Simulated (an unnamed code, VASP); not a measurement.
## Two plane-wave programs on Sr3Zn

The input INCAR:

```
ALGO     = Normal         # electronic algorithm
EDIFF    = 1E-6           # SCF threshold, eV
ENCUT    = 520            # plane-wave cutoff, eV
GGA      = PE             # functional
ISIF     = 2              # what is computed and relaxed
ISMEAR   = -1             # smearing method
LASPH    = True           # aspherical terms in the spheres
LCHARG   = False          # write CHGCAR
LREAL    = False          # projectors in reciprocal space
LWAVE    = False          # write WAVECAR
NBANDS   = 29             # bands
NELM     = 80             # most SCF steps
PREC     = Accurate       # precision mode
SIGMA    = 0.05           # smearing width, eV
```

Contents of KPOINTS:

```
k-points
0
Gamma
  4 4 4
```

File POSCAR:

```
Sr3Zn
1.0
    5.4799420000      0.0000000000      0.0000000000
    0.0000000000      5.4799420000      0.0000000000
    0.0000000000      0.0000000000      5.4799420000
Sr Zn
3 1
Direct
    0.4908758158      0.0000000000      0.5000000000
    0.5000000000      0.5000000000      0.0000000000
    0.0000000000      0.5000000000      0.5000000000
    0.0000000000      0.0000000000      0.0000000000
```

Input for the unnamed code:

```yaml
crystal:
  lattice:
    - [5.479942, 0.0, 0.0]
    - [0.0, 5.479942, 0.0]
    - [0.0, 0.0, 5.479942]
  atoms:
    - { symbol: Sr, position: [0.49087581583892675, 0.0, 0.5] }
    - { symbol: Sr, position: [0.5, 0.5, 0.0] }
    - { symbol: Sr, position: [0.0, 0.5, 0.5] }
    - { symbol: Zn, position: [0.0, 0.0, 0.0] }
kpoints:
  mp_grid:
    grid: [4, 4, 4]
hamiltonian:
  xc: pbe
scf:
  occupations:
    method: fermi_dirac
    width: 0.05
output:
  forces: true
```

Alike in both runs: task single point; functional PBE; k mesh 4 × 4 × 4; occupations fermi-dirac, width 0.05 eV; no spin polarisation.

|  | VASP | unnamed code |
| --- | --- | --- |
| version | VASP 6.6.1 | unnamed code |
| potentials or method | VASP PAW PBE potentials, release 64 (Sr_sv, Zn) | plane waves, PAW |
| plane-wave cutoff (eV) | 520 | 420 |
| valence electrons in the cell | 42 | 42 |

```tsv
	VASP	unnamed code	unnamed code less VASP
rms of the force components (eV/Å)	0.033	0.033	-0.0001
```

Atom by atom the forces differ by 0.000 eV/Å (rms over components). With one functional, cell and mesh, what is left measures potentials, basis and numerics.
